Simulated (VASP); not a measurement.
Write the native input for VASP 6.6.1 that does the following.

```yaml
Task: single point
Functional: PBE
Dispersion: D3(BJ)
Potentials_or_basis: VASP PAW PBE potentials, release 64 (B_h, Cl)
Cutoff: 1000 eV
k_mesh: 1 × 1 × 1
Occupations: gaussian, width 0.005 eV
Spin: no spin polarisation
Dipole_correction: no
Further_INCAR_settings: ALGO = Normal; EDIFF = 1e-06; NBANDS = 20; ISYM = 0; NELMDL = -8
```

The structure of BCl3 lies in POSCAR:

```
BCl3
1.0
   14.0000000000      0.0000000000      0.0000000000
    0.0000000000     14.5000000000      0.0000000000
    0.0000000000      0.0000000000     15.0000000000
B Cl
1 3
Direct
    0.4695890223      0.4999162871      0.4999022413
    0.5943288926      0.4996555840      0.4992553778
    0.4074778491      0.6043658521      0.5010188981
    0.4069553045      0.3957538287      0.4994196076
```

One way to write it, as run:

INCAR

```
PREC = Accurate
ENCUT = 1000
EDIFF = 1E-6
ISMEAR = 0
SIGMA = 0.005
LREAL = False
LASPH = True
NELM = 120
ALGO = Normal
ISIF = 2
LWAVE = False
LCHARG = True
GGA = PE
IVDW = 12
LELF = True
LVHAR = True
NBANDS = 20
ISYM = 0
GGA_COMPAT = False
NELMDL = -8
```

KPOINTS

```
regular mesh
0
Gamma
  1 1 1
```

Potentials or basis: VASP PAW PBE potentials, release 64 (B_h, Cl).

Launch:

```sh
$ cat potpaw_PBE.64/B_h/POTCAR potpaw_PBE.64/Cl/POTCAR > POTCAR
$ mpirun -np 1 vasp_gam > vasp.out
```

Results of the run:

```json
{
  "Largest force": "0.082 eV/Å",
  "Gap between the frontier levels": "4.98 eV",
  "Dispersion energy per atom": "-0.031 eV"
}
```

Wall time 7.3 min on 1 thread of AMD EPYC 9R45 96-Core Processor (Zen 5) (shared host), peak memory 4.4 GiB.
